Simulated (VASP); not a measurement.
Runs of VASP 6.6.1 on TiO2. The structure is that of space group I4_1/amd (No. 141), or close to it. The cells are those of the table. 

```tsv
task	cell	gap on the mesh (eV)	pressure (GPa)	largest force (eV/Å)
single point	a = 5.347 Å, angles 139.4, 139.4, 58.7°, 6 atoms	2.17	(a)	0.59
electric field gradients	a = 5.498 Å, angles 138.5, 138.5, 60.2°, 6 atoms	1.90	-15.2	0.08
electric field gradients	a = 5.432 Å, angles 140.1, 140.1, 57.7°, 6 atoms	2.15	4.4	0.11
single point	a = 5.565 Å, angles 139.4, 139.4, 58.7°, 6 atoms	1.92	(b)	0.22
single point	a = 5.419 Å, angles 140.4, 140.4, 57.2°, 6 atoms	2.21	9.9	0.06
single point	a = 5.445 Å, angles 139.7, 139.7, 58.2°, 6 atoms	2.10	-0.4	0.13
single point	a = 5.494 Å, angles 139.4, 139.4, 58.7°, 6 atoms	2.00	-8.9	0.01
electric field gradients	a = 5.376 Å, angles 138.8, 138.8, 59.7°, 6 atoms	2.07	0.3	0.59
single point	a = 5.422 Å, angles 139.4, 139.4, 58.7°, 6 atoms	2.09	-0.2	0.28
single point	a = 5.472, b = 5.472, c = 5.511 Å, angles 139.7, 139.7, 59.2°, 6 atoms	2.04	-4.7	0.22
```

Alike in all rows: level LDA; potentials or basis VASP PAW LDA potentials, release 64 (Ti_sv, O); no spin polarisation; k mesh 13 × 13 × 13; cutoff (eV) 520; smearing fermi-dirac 0.08 eV.

Fill in the values left out.

(a) 10.4; (b) -15.8.

Caveats: the cell stands under tension (at least some runs); the cell stands under pressure (at least some runs); the stress differs along the axes, from 9 to 14 GPa (at least some runs); the stress differs along the axes, from -18 to -10 GPa (at least some runs); the stress differs along the axes, from -3 to 7 GPa (at least some runs).

A k mesh can miss the band edges.

Time and hardware: 10 timed runs behind this (inputs of 6 atoms) took 6.4 to 26 min of wall time each (median 7.9 min), on 1 to 4 MPI ranks of various AMD EPYC and Intel Xeon processors. Launch command of the longest: `mpirun -np 1 vasp_std > vasp.out`. The hosts were shared with other jobs, which can slow a run.
